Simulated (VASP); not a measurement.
A run of VASP 6.6.1 is set up as follows.

Contents of INCAR:

```
SYSTEM = MoSe2
  PREC = Accurate
  ENCUT = 500
  EDIFF = 1E-8
  ISMEAR = 0
  SIGMA = 0.05
  LREAL = .FALSE.
  LASPH = .TRUE.
  NELM = 120
  ALGO = Normal
  ISIF = 2
  LWAVE = .FALSE.
  LCHARG = .FALSE.
  GGA = PE
  IVDW = 12
  NBANDS = 35
  IBRION = 6
  NFREE = 2
  POTIM = 0.015
  NSW = 1
  GGA_COMPAT = .FALSE.
  KPAR = 4
```

Contents of KPOINTS:

```
regular mesh
0
G
  12 12 2
  0 0 0
```

File POSCAR:

```
MoSe2
1.0
    3.2770014000      0.0000000000      0.0000000000
   -1.6385007000      2.8379664606      0.0000000000
    0.0000000000      0.0000000000     12.7339019630
Mo Se
2 4
Direct
    0.6666666667      0.3333333333      0.2500372131
    0.3333333333      0.6666666667      0.7499627869
    0.3333333333      0.6666666667      0.3815038453
    0.6666666667      0.3333333333      0.8814286561
    0.3333333333      0.6666666667      0.1185713439
    0.6666666667      0.3333333333      0.6184961547
```

Potentials or basis: VASP PAW PBE potentials, release 64 (Mo_sv, Se).

Command:

```bash
$ cat potpaw_PBE.64/Mo_sv/POTCAR potpaw_PBE.64/Se/POTCAR > POTCAR
$ mpirun -np 4 vasp_std > vasp.out
```

(1) What does it give for the highest phonon frequency at Γ, LO-TO splitting left out?

(2) What does it give for the dispersion energy per atom?

## Answers

(1) 351 cm⁻¹.

(2) -0.479 eV.

The PBE+D3(BJ) phonon run behind this took 12 min (wall time) on 4 MPI ranks of virtual AMD Turin. The host was shared with other jobs.
